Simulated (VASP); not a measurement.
# Re (Fm-3m) in VASP: further runs

Re is run at these levels: LDA; tasks: single point, relaxation of cell and atoms.

Everything below comes from runs of VASP 6.6.1. Logs are shortened: lines on timing, memory, paths and dates and some standing lists are left out, and cuts for length are marked.

### 1 The cell of the first run

Symmetry: Fm-3m, No. 225, cubic system. Conventional cell: a = 3.858 Å, b = 3.858 Å, c = 3.858 Å, α = 90.00°, β = 90.00°, γ = 90.00°. Re (site symmetry m-3m) has 12 Re at 2.73 Å within 3.6 Å.

This isn't the form of Re at room conditions, which is hcp.

### 2 Single point, LDA

INCAR

```
PREC     = Accurate       # precision mode
ENCUT    = 600            # plane-wave cutoff, eV
EDIFF    = 1E-6           # SCF threshold, eV
ISMEAR   = 0              # smearing method
SIGMA    = 0.1            # smearing width, eV
LREAL    = False          # projectors in reciprocal space
LASPH    = True           # aspherical terms in the spheres
NELM     = 120            # most SCF steps
ALGO     = Normal         # electronic algorithm
ISIF     = 2              # what is computed and relaxed
LWAVE    = False          # write WAVECAR
LCHARG   = True           # write CHGCAR
LELF     = True           # ELF
LVHAR    = True         
NBANDS   = 10             # bands
GGA_COMPAT= False
```

KPOINTS

```
regular mesh
0
Gamma
  8 8 8
```

POSCAR

```
Re
1.0
    0.0000000000      1.9291695110      1.9291695110
    1.9291695110      0.0000000000      1.9291695110
    1.9291695110      1.9291695110      0.0000000000
Re
1
Direct
    0.0000000000      0.0000000000      0.0000000000
```

Potentials or basis: VASP PAW LDA potentials, release 64 (Re).

Run with:

```sh
cat potpaw_LDA.64/Re/POTCAR > POTCAR
mpirun -np 1 vasp_std > vasp.out
```

OUTCAR:

```text
PREC = Accurate
   ENCUT = 600
   EDIFF = 1E-6
   ISMEAR = 0
   LREAL = False
   LASPH = True
   NELM = 120
   ISIF = 2

 ion  position               nearest neighbor table
   1  0.000  0.000  0.000-

  LATTYP: Found a face centered cubic cell.
 ALAT       =     3.8583390220

  Lattice vectors:

 A1 = (   0.0000000000,   1.9291695110,   1.9291695110)
 A2 = (   1.9291695110,   0.0000000000,   1.9291695110)
 A3 = (   1.9291695110,   1.9291695110,   0.0000000000)

Analysis of symmetry for initial positions (statically):
=====================================================================
 Subroutine PRICEL returns:
 Original cell was already a primitive cell.

 Routine SETGRP: Setting up the symmetry group for a
 face centered cubic supercell.

 Subroutine GETGRP returns: Found 48 space group operations
 (whereof 48 operations were pure point group operations)
 out of a pool of 48 trial point group operations.

The static configuration has the point symmetry O_h .

Analysis of symmetry for dynamics (positions and initial velocities):
=====================================================================
 Subroutine PRICEL returns:
 Original cell was already a primitive cell.

 Routine SETGRP: Setting up the symmetry group for a
 face centered cubic supercell.

 Subroutine GETGRP returns: Found 48 space group operations
 (whereof 48 operations were pure point group operations)
 out of a pool of 48 trial point group operations.

The dynamic configuration has the point symmetry O_h .

 Subroutine INISYM returns: Found 48 space group operations
 (whereof 48 operations are pure point group operations),
 and found     1 'primitive' translations

----------------------------------------------------------------------------------------

                                     Primitive cell

  volume of cell :      14.3596

  direct lattice vectors                    reciprocal lattice vectors
     0.000000000  1.929169511  1.929169511    -0.259178884  0.259178884  0.259178884
     1.929169511  0.000000000  1.929169511     0.259178884 -0.259178884  0.259178884
     1.929169511  1.929169511  0.000000000     0.259178884  0.259178884 -0.259178884

  length of vectors
     2.728257687  2.728257687  2.728257687     0.448910995  0.448910995  0.448910995

  position of ions in fractional coordinates (direct lattice)
     0.000000000  0.000000000  0.000000000

  ion indices of the primitive-cell ions
   primitive index   ion index
                 1           1

----------------------------------------------------------------------------------------

 KPOINTS: regular mesh

Automatic generation of k-mesh.
 Grid dimensions read from file:
 generate k-points for:    8    8    8

 Generating k-lattice:

  Cartesian coordinates                     Fractional coordinates (reciprocal lattice)
    -0.032397360  0.032397360  0.032397360     0.125000000  0.000000000  0.000000000
     0.032397360 -0.032397360  0.032397360     0.000000000  0.125000000  0.000000000
     0.032397360  0.032397360 -0.032397360     0.000000000  0.000000000  0.125000000

  Length of vectors
     0.056113874  0.056113874  0.056113874

  Shift w.r.t. Gamma in fractional coordinates (k-lattice)
     0.000000000  0.000000000  0.000000000

 Subroutine IBZKPT returns following result:
 ===========================================

 Found     29 irreducible k-points:

 Following reciprocal coordinates:
            Coordinates               Weight
  0.000000  0.000000  0.000000      1.000000
  0.125000  0.000000  0.000000      8.000000
  0.250000  0.000000  0.000000      8.000000
  0.375000  0.000000  0.000000      8.000000
  0.500000  0.000000  0.000000      4.000000
  0.125000  0.125000  0.000000      6.000000
[... 16 lines left out ...]
  0.500000  0.250000  0.125000     48.000000
 -0.375000  0.250000  0.125000     24.000000
 [... further k-points ...]
   k-points           NKPTS =     29   k-points in BZ     NKDIM =     29   number of bands    NBANDS=     10
   number of dos      NEDOS =    301   number of ions     NIONS =      1
   total plane-waves  NPLWV =  13824
   dimension x,y,z NGX =    24 NGY =   24 NGZ =   24
   dimension x,y,z NGXF=    48 NGYF=   48 NGZF=   48
   ions per type =               1
   NGX,Y,Z   is equivalent  to a cutoff of  14.62, 14.62, 14.62 a.u.
   NGXF,Y,Z  is equivalent  to a cutoff of  29.25, 29.25, 29.25 a.u.
 SYSTEM =  unknown system
   PREC   = accura    normal or accurate (medium, high low for compatibility)
   ISTART =      0    job   : 0-new  1-cont  2-samecut
   ICHARG =      2    charge: 1-file 2-atom 10-const
   ISPIN  =      1    spin polarized calculation?
   LNONCOLLINEAR =      F non collinear calculations
   LSORBIT =      F    spin-orbit coupling
   LASPH  =      T    aspherical Exc in radial PAW
   ENCUT  =  600.0 eV  44.10 Ry    6.64 a.u.   5.45  5.45  5.45*2*pi/ulx,y,z
   NELM   =    120;   NELMIN=  2; NELMDL= -5     # of ELM steps
   EDIFF  = 0.1E-05   stopping-criterion for ELM
   LREAL  =      F    real-space projection
   EDIFFG = 0.1E-04   stopping-criterion for IOM
   NSW    =      0    number of steps for IOM
   IBRION =     -1    ionic relax: 0-MD 1-quasi-New 2-CG
   NFREE  =      0    steps in history (QN), initial steepest desc. (CG)
   ISIF   =      2    stress and relaxation
   ISYM   =      2    0-nonsym 1-usesym 2-fastsym
   POTIM  = 0.5000    time-step for ionic-motion
   TEBEG  =    0.0;   TEEND  =   0.0 temperature during run
   PSTRESS=    0.0 pullay stress
   NELECT =       7.0000    total number of electrons
   NUPDOWN=      -1.0000    fix difference up-down
   EMIN   =  10.00;   EMAX   =-10.00  energy-range for DOS
   EFERMI =   0.00;   METHOD = LEGACY
   ISMEAR =     0;   SIGMA  =   0.10  broadening in eV -4-tet -1-fermi 0-gaus
   EFERMI_NEDOS =   21; number of points for ismear=-14 and -15
   IALGO  =     38    algorithm
   IMIX   =      4    mixing-type and parameters
     AMIX     =   0.40;   BMIX     =  1.00
     AMIX_MAG =   1.60;   BMIX_MAG =  1.00
  volume/ion in A,a.u.               =      14.36        96.90
  Fermi-wavevector in a.u.,A,eV,Ry     =   1.288429  2.434778 22.586338  1.660049
  Thomas-Fermi vector in A             =   2.420383
   LORBIT       =      0    0 simple, 1 ext, 2 COOP (PROOUT), +10 PAW based schemes
   GGA     = CA    functional components
   LHFCALC =     F    Hartree Fock is set to
   AEXX    =    0.0000 exact exchange contribution
   IVDW    =     0    specifies the selected vdW correction
   LEPSILON=     F    determine dielectric tensor
   LRPA    =     F    only Hartree local field effects (RPA)
 non-spin polarized calculation
 Gauss-broadening in eV      SIGMA  =   0.10
  energy-cutoff  :      600.00
  volume of cell :       14.36
 maximum number of plane-waves:       531
 NGX is ok and might be reduce to    24

 number of electron       7.0000000 magnetization

 Free energy of the ion-electron system (eV)
  ---------------------------------------------------
  ext. energy  EPLUGINS =         0.00000000
  ---------------------------------------------------
  free energy    TOTEN  =       -13.67710736 eV

  energy without entropy =      -13.67200019  energy(sigma->0) =      -13.67455378

 E-fermi :   8.6106     XC(G=0): -13.9717

 val. band max:        8.3251532839   @ k =  -0.3750   0.5000   0.1250
 cond. band min:       8.6228527833   @ k =  -0.1250   0.1250   0.0000
 fundamental gap:      0.2976994994
 Fermi energy:         8.6106423109

 k-point     1 :       0.0000    0.0000    0.0000
  band No.  band energies     occupation
      1      -1.8041      2.00000
      2       6.4281      2.00000
      3       6.4281      2.00000
      4       6.4281      2.00000
      5       9.7396      0.00000
      6       9.7396      0.00000
      7      22.3974      0.00000
      8      28.1751      0.00000
      9      28.1751      0.00000
     10      28.1751      0.00000

 k-point     2 :       0.1250    0.0000    0.0000
  band No.  band energies     occupation
      1      -1.0808      2.00000
      2       5.9870      2.00000
      3       6.7377      2.00000
      4       6.7377      2.00000
      5       9.5192      0.00000
      6       9.5192      0.00000
      7      23.7165      0.00000
      8      25.7437      0.00000
      9      29.5191      0.00000
     10      29.5191      0.00000

 k-point     3 :       0.2500    0.0000    0.0000
  band No.  band energies     occupation
      1       0.5389      2.00000
      2       5.6233      2.00000
      3       6.9146      2.00000
      4       6.9146      2.00000
      5       9.8876      0.00000
      6       9.8876      0.00000
      7      22.5020      0.00000
      8      26.4678      0.00000
      9      32.9880      0.00000
     10      33.0071      0.00000

 k-point     4 :       0.3750    0.0000    0.0000
  band No.  band energies     occupation
      1       1.3565      2.00000
      2       6.4532      2.00000
      3       6.4532      2.00000
      4       7.1653      2.00000
      5      11.4554      0.00000
      6      11.4554      0.00000
      7      20.2868      0.00000
      8      23.7382      0.00000
      9      30.8897      0.00000
     10      30.8897      0.00000
[... 222 lines left out ...]
 k-point    22 :       0.3750    0.2500    0.1250
  band No.  band energies     occupation
      1       2.0165      2.00000
      2       4.3592      2.00000
      3       6.1223      2.00000
      4       8.7703      0.02395
      5       8.8349      0.00152
      6      12.1066      0.00000
      7      24.0648      0.00000
      8      27.6728      0.00000
      9      27.9253      0.00000
     10      29.2319      0.00000

 k-point    23 :       0.5000    0.2500    0.1250
  band No.  band energies     occupation
      1       3.0003      2.00000
      2       4.8128      2.00000
      3       5.4161      2.00000
      4       8.2355      2.00000
      5      10.9097      0.00000
      6      14.2670      0.00000
      7      20.7209      0.00000
      8      25.7584      0.00000
      9      26.1726      0.00000
     10      31.2795      0.00000

 k-point    24 :      -0.3750    0.2500    0.1250
  band No.  band energies     occupation
      1       3.0714      2.00000
      2       4.5171      2.00000
      3       6.4970      2.00000
      4       7.8607      2.00000
      5      11.9208      0.00000
      6      16.0425      0.00000
      7      17.7172      0.00000
      8      25.2186      0.00000
      9      26.4178      0.00000
     10      29.0455      0.00000

 [... further k-points ...]

------------------------ aborting loop because EDIFF is reached ----------------------------------------

  FORCE on cell =-STRESS in cart. coord.  units (eV):
  Direction    XX          YY          ZZ          XY          YZ          ZX
  --------------------------------------------------------------------------------------
  -------------------------------------------------------------------------------------
  Total        0.1527550      0.1527550      0.1527550      0.0000000      0.0000000      0.0000000
  in kB       17.0437421     17.0437421     17.0437421      0.0000000      0.0000000      0.0000000
  external PRESSURE =      17.0437421 kB  Pullay stress =       0.0000000 kB

 VOLUME and BASIS-vectors are now :
 -----------------------------------------------------------------------------
  energy-cutoff  :      600.00
  volume of cell :       14.36
      direct lattice vectors                 reciprocal lattice vectors
     0.000000000  1.929169511  1.929169511    -0.259178884  0.259178884  0.259178884
     1.929169511  0.000000000  1.929169511     0.259178884 -0.259178884  0.259178884
     1.929169511  1.929169511  0.000000000     0.259178884  0.259178884 -0.259178884

 POSITION                                       TOTAL-FORCE (eV/Angst)
 -----------------------------------------------------------------------------------
      0.00000      0.00000      0.00000        -0.000000     -0.000000     -0.000000
 -----------------------------------------------------------------------------------
    total drift:                               -0.000000      0.000000      0.000000

  FREE ENERGIE OF THE ION-ELECTRON SYSTEM (eV)
  ---------------------------------------------------
  free  energy   TOTEN  =       -13.6771073641 eV

  energy  without entropy=      -13.6720001883  energy(sigma->0) =      -13.67455378
```

It took 4.7 s on 1 thread of Intel Xeon 8481C, shared host; peak memory 0.13 GiB.

What came out:

```yaml
Free_energy: -13.6771 eV
Pressure: 1.7 GPa
Band_gap_on_the_k_mesh: zero (an odd number of electrons rules out a gap without spin polarisation)
```

Caveat: spin-orbit coupling is left out, which moves the levels of the heavy elements.

### 3 Relaxation of cell and atoms, LDA

This run uses another cell than the first one, of 15.41 Å³/atom.

INCAR

```
SYSTEM = Re
  ALGO = Normal
  EDIFF = 1E-7
  EDIFFG = -0.05
  ENCUT = 600
  GGA_COMPAT = .FALSE.
  IBRION = 2
  ISIF = 3
  ISMEAR = 0
  LASPH = .TRUE.
  LCHARG = .FALSE.
  LREAL = .FALSE.
  LWAVE = .FALSE.
  NELM = 120
  NELMIN = 4
  NSW = 100
  PREC = Accurate
  SIGMA = 0.1
```

KPOINTS

```
k-points
0
G
  8 8 8
  0 0 0
```

POSCAR

```
Re
1.0
    0.0000000000      1.9750000000      1.9750000000
    1.9750000000      0.0000000000      1.9750000000
    1.9750000000      1.9750000000      0.0000000000
Re
1
Direct
    0.0000000000      0.0000000000      0.0000000000
```

Potentials or basis: VASP PAW LDA potentials, release 64 (Re).

Run with:

```sh
cat potpaw_LDA.64/Re/POTCAR > POTCAR
mpirun -np 1 vasp_std > vasp.out
```

It took 8.2 s on 1 thread of Intel Xeon 8481C, shared host; peak memory 0.15 GiB.

It converged, with:

- Free energy: -13.6776 eV
- Relaxed volume: 14.42 Å³/atom
- Relaxed cell: a = 2.732 Å, b = 2.732 Å, c = 2.732 Å, α = 60.00°, β = 60.00°, γ = 60.00°
- Space group after relaxing (to 0.1 Å): Fm-3m (No. 225)
- Pressure after relaxing: 0.0 GPa
- Band gap on the k mesh: zero (an odd number of electrons rules out a gap without spin polarisation)

Final structure:
```
CELL_PARAMETERS angstrom
0.00000 1.93184 1.93184
1.93184 0.00000 1.93184
1.93184 1.93184 0.00000
ATOMIC_POSITIONS crystal
Re 0.00000 0.00000 0.00000
```

Levels at points of the mesh, in eV from the Fermi level:
```tsv
k point	band 1	band 2	band 3	band 4	band 5	band 6	band 7
(0.00, 0.00, 0.00)	-10.39	-2.17	-2.17	-2.17	1.12	1.12	13.78
(0.50, 0.00, 0.00)	-7.20	-2.39	-2.39	0.21	3.77	3.77	10.13
(0.50, 0.50, 0.00)	-7.18	-6.32	2.83	3.72	4.55	4.55	12.33
```

Caveat: spin-orbit coupling is left out, which moves the levels of the heavy elements.

### 4 Single point, LDA

This run uses another cell than the first one, of 15.41 Å³/atom.

INCAR

```
SYSTEM = Re
ALGO = Normal ; EDIFF = 1E-6
ENCUT = 600 ; GGA = CA
GGA_COMPAT = .False. ; ISIF = 2
ISMEAR = 0 ; LASPH = .True.
LCHARG = .False. ; LREAL = .False.
LWAVE = .False. ; NBANDS = 10
NELM = 120 ; PREC = Accurate
SIGMA = 0.1
```

KPOINTS

```
k-points
0
Gamma
  8 8 8
  0 0 0
```

POSCAR is that of step 3.

Run with:

```sh
cat potpaw_LDA.64/Re/POTCAR > POTCAR
mpirun -np 1 vasp_std > vasp.out
```

Wall time 2.7 s (1 thread of Intel Xeon 8481C, shared host); peak memory 0.13 GiB.

The run converged. Its results:

* Free energy: -13.6008 eV
* Pressure: -23.4 GPa
* Band gap on the k mesh: zero (an odd number of electrons rules out a gap without spin polarisation)

Levels at points of the mesh, in eV from the Fermi level:
```
           k point  band 1  band 2  band 3  band 4  band 5  band 6  band 7  band 8
(0.00, 0.00, 0.00)   -9.91   -1.98   -1.98   -1.98    1.00    1.00   13.74   19.11
(0.50, 0.00, 0.00)   -6.70   -2.16   -2.16    0.10    3.39    3.39    9.16   13.25
(0.50, 0.50, 0.00)   -6.59   -5.77    2.55    3.34    4.09    4.09   11.79   11.79
```

Caveat: the cell stands under tension; spin-orbit coupling is left out, which moves the levels of the heavy elements.

### 5 The runs side by side

| task | cell | gap on the mesh (eV) | pressure (GPa) |
| --- | --- | --- | --- |
| single point | a = 2.728 Å, angles 60.0°, 1 atom | none | 1.7 |
| relaxation of cell and atoms | relaxed from a = 2.793 Å, angles 60.0°, 1 atom | none | 0.0 |
| single point | a = 2.793 Å, angles 60.0°, 1 atom | none | -23.4 |

Alike in all rows: level LDA; potentials or basis VASP PAW LDA potentials, release 64 (Re); no spin polarisation; k mesh 8 × 8 × 8; cutoff (eV) 600; smearing gaussian 0.1 eV.

Caveats: spin-orbit coupling is left out, which moves the levels of the heavy elements; the cell stands under tension (at least some runs).

Absolute energies hang on the potentials; compare differences alone.

The gap in the log of VASP goes by the Fermi energy; the results here count the filled bands.